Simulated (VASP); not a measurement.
# Te in VASP: single point with PBEsol

Aim: the single point of Te with PBEsol.

Program: VASP 6.6.1. These are calculated values, not measurements. Logs are shortened: lines on timing, memory, paths and dates and some standing lists are left out, and cuts for length are marked.

### Step 1. The cell of the first run

The cell holds a sublattice, 1 atom: a = 5.172 Å, b = 5.172 Å, c = 5.172 Å, α = 60.00°, β = 60.00°, γ = 60.00°.

### Step 2. Single point, PBEsol

INCAR reads:

```
SYSTEM = Te
PREC = Accurate
ENCUT = 400
EDIFF = 1E-6
ISMEAR = 0
SIGMA = 0.1
LREAL = .False.
LASPH = .True.
NELM = 120
ALGO = Normal
ISIF = 2
LWAVE = .False.
LCHARG = .False.
GGA = PS
NBANDS = 9
GGA_COMPAT = .False.
```

KPOINTS reads:

```
regular mesh
0
Gamma
  8 8 8
  0 0 0
```

POSCAR reads:

```
Te
1.0
    0.0000000000      3.6570000000      3.6570000000
    3.6570000000      0.0000000000      3.6570000000
    3.6570000000      3.6570000000      0.0000000000
Te
1
Direct
    0.0000000000      0.0000000000      0.0000000000
```

Potentials or basis: VASP PAW PBE potentials, release 64 (Te).

Launch:

```sh
cat potpaw_PBE.64/Te/POTCAR > POTCAR
mpirun -np 1 vasp_std > vasp.out
```

OUTCAR:

```text
SYSTEM = Te
   PREC = Accurate
   ENCUT = 400
   EDIFF = 1E-6
   ISMEAR = 0
   LREAL = .False.
   LASPH = .True.
   NELM = 120
   ISIF = 2
   GGA = PS

 ion  position               nearest neighbor table
   1  0.000  0.000  0.000-

  LATTYP: Found a face centered cubic cell.
 ALAT       =     7.3140000000

  Lattice vectors:

 A1 = (   0.0000000000,   3.6570000000,   3.6570000000)
 A2 = (   3.6570000000,   0.0000000000,   3.6570000000)
 A3 = (   3.6570000000,   3.6570000000,   0.0000000000)

Analysis of symmetry for initial positions (statically):
=====================================================================
 Subroutine PRICEL returns:
 Original cell was already a primitive cell.

 Routine SETGRP: Setting up the symmetry group for a
 face centered cubic supercell.

 Subroutine GETGRP returns: Found 48 space group operations
 (whereof 48 operations were pure point group operations)
 out of a pool of 48 trial point group operations.

The static configuration has the point symmetry O_h .

Analysis of symmetry for dynamics (positions and initial velocities):
=====================================================================
 Subroutine PRICEL returns:
 Original cell was already a primitive cell.

 Routine SETGRP: Setting up the symmetry group for a
 face centered cubic supercell.

 Subroutine GETGRP returns: Found 48 space group operations
 (whereof 48 operations were pure point group operations)
 out of a pool of 48 trial point group operations.

The dynamic configuration has the point symmetry O_h .

 Subroutine INISYM returns: Found 48 space group operations
 (whereof 48 operations are pure point group operations),
 and found     1 'primitive' translations

----------------------------------------------------------------------------------------

                                     Primitive cell

  volume of cell :      97.8149

  direct lattice vectors                    reciprocal lattice vectors
     0.000000000  3.657000000  3.657000000    -0.136724091  0.136724091  0.136724091
     3.657000000  0.000000000  3.657000000     0.136724091 -0.136724091  0.136724091
     3.657000000  3.657000000  0.000000000     0.136724091  0.136724091 -0.136724091

  length of vectors
     5.171778998  5.171778998  5.171778998     0.236813072  0.236813072  0.236813072

  position of ions in fractional coordinates (direct lattice)
     0.000000000  0.000000000  0.000000000

  ion indices of the primitive-cell ions
   primitive index   ion index
                 1           1

----------------------------------------------------------------------------------------

 KPOINTS: regular mesh

Automatic generation of k-mesh.
 Grid dimensions read from file:
 generate k-points for:    8    8    8

 Generating k-lattice:

  Cartesian coordinates                     Fractional coordinates (reciprocal lattice)
    -0.017090511  0.017090511  0.017090511     0.125000000  0.000000000  0.000000000
     0.017090511 -0.017090511  0.017090511     0.000000000  0.125000000  0.000000000
     0.017090511  0.017090511 -0.017090511     0.000000000  0.000000000  0.125000000

  Length of vectors
     0.029601634  0.029601634  0.029601634

  Shift w.r.t. Gamma in fractional coordinates (k-lattice)
     0.000000000  0.000000000  0.000000000

 Subroutine IBZKPT returns following result:
 ===========================================

 Found     29 irreducible k-points:

 Following reciprocal coordinates:
            Coordinates               Weight
  0.000000  0.000000  0.000000      1.000000
  0.125000  0.000000  0.000000      8.000000
  0.250000  0.000000  0.000000      8.000000
  0.375000  0.000000  0.000000      8.000000
  0.500000  0.000000  0.000000      4.000000
  0.125000  0.125000  0.000000      6.000000
[... 16 lines left out ...]
  0.500000  0.250000  0.125000     48.000000
 -0.375000  0.250000  0.125000     24.000000
 [... further k-points ...]
   k-points           NKPTS =     29   k-points in BZ     NKDIM =     29   number of bands    NBANDS=      9
   number of dos      NEDOS =    301   number of ions     NIONS =      1
   total plane-waves  NPLWV =  46656
   dimension x,y,z NGX =    36 NGY =   36 NGZ =   36
   dimension x,y,z NGXF=    72 NGYF=   72 NGZF=   72
   ions per type =               1
   NGX,Y,Z   is equivalent  to a cutoff of  11.57, 11.57, 11.57 a.u.
   NGXF,Y,Z  is equivalent  to a cutoff of  23.14, 23.14, 23.14 a.u.
 SYSTEM =  Te
   PREC   = accura    normal or accurate (medium, high low for compatibility)
   ISTART =      0    job   : 0-new  1-cont  2-samecut
   ICHARG =      2    charge: 1-file 2-atom 10-const
   ISPIN  =      1    spin polarized calculation?
   LNONCOLLINEAR =      F non collinear calculations
   LSORBIT =      F    spin-orbit coupling
   LASPH  =      T    aspherical Exc in radial PAW
   ENCUT  =  400.0 eV  29.40 Ry    5.42 a.u.   8.43  8.43  8.43*2*pi/ulx,y,z
   NELM   =    120;   NELMIN=  2; NELMDL= -5     # of ELM steps
   EDIFF  = 0.1E-05   stopping-criterion for ELM
   LREAL  =      F    real-space projection
   EDIFFG = 0.1E-04   stopping-criterion for IOM
   NSW    =      0    number of steps for IOM
   IBRION =     -1    ionic relax: 0-MD 1-quasi-New 2-CG
   NFREE  =      0    steps in history (QN), initial steepest desc. (CG)
   ISIF   =      2    stress and relaxation
   ISYM   =      2    0-nonsym 1-usesym 2-fastsym
   POTIM  = 0.5000    time-step for ionic-motion
   TEBEG  =    0.0;   TEEND  =   0.0 temperature during run
   PSTRESS=    0.0 pullay stress
   NELECT =       6.0000    total number of electrons
   NUPDOWN=      -1.0000    fix difference up-down
   EMIN   =  10.00;   EMAX   =-10.00  energy-range for DOS
   EFERMI =   0.00;   METHOD = LEGACY
   ISMEAR =     0;   SIGMA  =   0.10  broadening in eV -4-tet -1-fermi 0-gaus
   EFERMI_NEDOS =   21; number of points for ismear=-14 and -15
   IALGO  =     38    algorithm
   IMIX   =      4    mixing-type and parameters
     AMIX     =   0.40;   BMIX     =  1.00
     AMIX_MAG =   1.60;   BMIX_MAG =  1.00
  volume/ion in A,a.u.               =      97.81       660.09
  Fermi-wavevector in a.u.,A,eV,Ry     =   0.645640  1.220082  5.671599  0.416851
  Thomas-Fermi vector in A             =   1.713362
   LORBIT       =      0    0 simple, 1 ext, 2 COOP (PROOUT), +10 PAW based schemes
   GGA     = PS    functional components
   LHFCALC =     F    Hartree Fock is set to
   AEXX    =    0.0000 exact exchange contribution
   IVDW    =     0    specifies the selected vdW correction
   LEPSILON=     F    determine dielectric tensor
   LRPA    =     F    only Hartree local field effects (RPA)
 non-spin polarized calculation
 Gauss-broadening in eV      SIGMA  =   0.10
  energy-cutoff  :      400.00
  volume of cell :       97.81
 maximum number of plane-waves:      1812
 NGX is ok and might be reduce to    36
   NGX = 17   NGY = 17   NGZ = 17

 number of electron       5.9999999 magnetization

 Free energy of the ion-electron system (eV)
  ---------------------------------------------------
  ext. energy  EPLUGINS =         0.00000000
  ---------------------------------------------------
  free energy    TOTEN  =        -0.66017221 eV

  energy without entropy =       -0.61308979  energy(sigma->0) =       -0.63663100

 E-fermi :  -2.3289     XC(G=0):  -5.3549

 val. band max:       -2.3317223182   @ k =  -0.3750   0.1250   0.0000
 cond. band min:      -2.3207508544   @ k =   0.5000   0.2500   0.0000
 fundamental gap:      0.0109714638
 Fermi energy:        -2.3288896114

 k-point     1 :       0.0000    0.0000    0.0000
  band No.  band energies     occupation
      1     -11.8620      2.00000
      2      -2.0715      0.00027
      3      -2.0715      0.00027
      4      -2.0715      0.00027
      5       1.9748      0.00000
      6       5.8935      0.00000
      7       5.8935      0.00000
      8       5.8935      0.00000
      9       7.5264      0.00000

 k-point     2 :       0.1250    0.0000    0.0000
  band No.  band energies     occupation
      1     -11.8469      2.00000
      2      -2.2682      0.39101
      3      -2.0906      0.00075
      4      -2.0906      0.00075
      5       2.2814      0.00000
      6       5.5236      0.00000
      7       5.9989      0.00000
      8       5.9989      0.00000
      9       7.2425      0.00000

 k-point     3 :       0.2500    0.0000    0.0000
  band No.  band energies     occupation
      1     -11.8098      2.00000
      2      -2.6696      2.00000
      3      -2.1357      0.00628
      4      -2.1357      0.00628
      5       2.9113      0.00000
      6       5.1678      0.00000
      7       6.0052      0.00000
      8       6.0052      0.00000
      9       7.2717      0.00000

 k-point     4 :       0.3750    0.0000    0.0000
  band No.  band energies     occupation
      1     -11.7718      2.00000
      2      -3.0057      2.00000
      3      -2.1791      0.03415
      4      -2.1791      0.03415
      5       3.2992      0.00000
      6       5.3409      0.00000
      7       5.7721      0.00000
      8       5.7721      0.00000
      9       7.6752      0.00000
[... 205 lines left out ...]
 k-point    22 :       0.3750    0.2500    0.1250
  band No.  band energies     occupation
      1     -11.7820      2.00000
      2      -2.7502      2.00000
      3      -2.3444      1.17322
      4      -2.2015      0.07169
      5       3.4646      0.00000
      6       4.7933      0.00000
      7       5.3161      0.00000
      8       6.5696      0.00000
      9       6.7515      0.00000

 k-point    23 :       0.5000    0.2500    0.1250
  band No.  band energies     occupation
      1     -11.7513      2.00000
      2      -2.9228      2.00000
      3      -2.4642      1.94435
      4      -2.2597      0.32803
      5       3.9518      0.00000
      6       4.7570      0.00000
      7       5.1051      0.00000
      8       6.3644      0.00000
      9       7.4977      0.00000

 k-point    24 :      -0.3750    0.2500    0.1250
  band No.  band energies     occupation
      1     -11.7385      2.00000
      2      -2.9937      2.00000
      3      -2.5021      1.98572
      4      -2.2912      0.59428
      5       4.0926      0.00000
      6       4.5788      0.00000
      7       5.4974      0.00000
      8       6.2251      0.00000
      9       7.8028      0.00000

 [... further k-points ...]
[... 5 lines left out ...]
  --------------------------------------------------------------------------------------
  -------------------------------------------------------------------------------------
  Total       -1.2989842     -1.2989842     -1.2989842      0.0000000     -0.0000000      0.0000000
  in kB      -21.2769592    -21.2769592    -21.2769592      0.0000000     -0.0000000      0.0000000
  external PRESSURE =     -21.2769592 kB  Pullay stress =       0.0000000 kB

 VOLUME and BASIS-vectors are now :
 -----------------------------------------------------------------------------
  energy-cutoff  :      400.00
  volume of cell :       97.81
      direct lattice vectors                 reciprocal lattice vectors
     0.000000000  3.657000000  3.657000000    -0.136724091  0.136724091  0.136724091
     3.657000000  0.000000000  3.657000000     0.136724091 -0.136724091  0.136724091
     3.657000000  3.657000000  0.000000000     0.136724091  0.136724091 -0.136724091

 POSITION                                       TOTAL-FORCE (eV/Angst)
 -----------------------------------------------------------------------------------
      0.00000      0.00000      0.00000        -0.000000      0.000000     -0.000000
 -----------------------------------------------------------------------------------
    total drift:                                0.000000      0.000000      0.000000

  FREE ENERGIE OF THE ION-ELECTRON SYSTEM (eV)
  ---------------------------------------------------
  free  energy   TOTEN  =        -0.6601722059 eV

  energy  without entropy=       -0.6130897908  energy(sigma->0) =       -0.63663100
```

Wall time 32 s (1 thread of Intel Xeon 8259CL, shared host); peak memory 0.2 GiB.

What came out:

| Item | Value |
| --- | --- |
| Free energy | -0.6602 eV |
| Pressure | -2.1 GPa |
| Band gap on the k mesh | zero (band 3 reaches -2.07 eV, above the bottom of band 4 at -2.48 eV) |

Levels at points of the mesh, in eV from the Fermi level:
```tsv
k point	band 1	band 2	band 3	band 4	band 5	band 6	band 7
(0.00, 0.00, 0.00)	-9.53	0.26	0.26	0.26	4.30	8.22	8.22
(0.50, 0.00, 0.00)	-9.43	-0.80	0.13	0.13	5.69	7.91	7.99
(0.50, 0.50, 0.00)	-9.39	-0.71	-0.11	-0.11	5.65	6.34	8.80
```

Caveat: the PAW data sets were made with another functional, which shifts forces and pressure a little; spin-orbit coupling is left out, which moves the levels of the heavy elements.
